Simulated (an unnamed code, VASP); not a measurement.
# ScAl: VASP beside the unnamed code

```
Sc Al
1.0
     3.37035    0.00000    0.00000
     0.00000    3.37035    0.00000
     0.00000    0.00000    3.37035
Sc Al
1 1
Cartesian
  1.6852 1.6852 1.6852
  0.0000 0.0000 0.0000
```

Alike in both runs: task single point; functional LDA; k mesh 10 × 10 × 10; occupations fermi-dirac, width 0.05 eV; no spin polarisation.

```csv
,VASP,unnamed code
version,VASP 6.6.1,unnamed code
potentials or method,"VASP PAW LDA potentials, release 64 (Sc_sv, Al), cutoff 520 eV","all-electron LAPW, scalar-relativistic"
```

|  | VASP | unnamed code | unnamed code less VASP |
| --- | --- | --- | --- |
| pressure (GPa) | -4.3 | -4.4 | -0.15 |

LDA's correlation is that of Perdew and Zunger in VASP and of Perdew and Wang (1992) in the unnamed code. The unnamed code ran all-electron here, and VASP with PAW potentials.
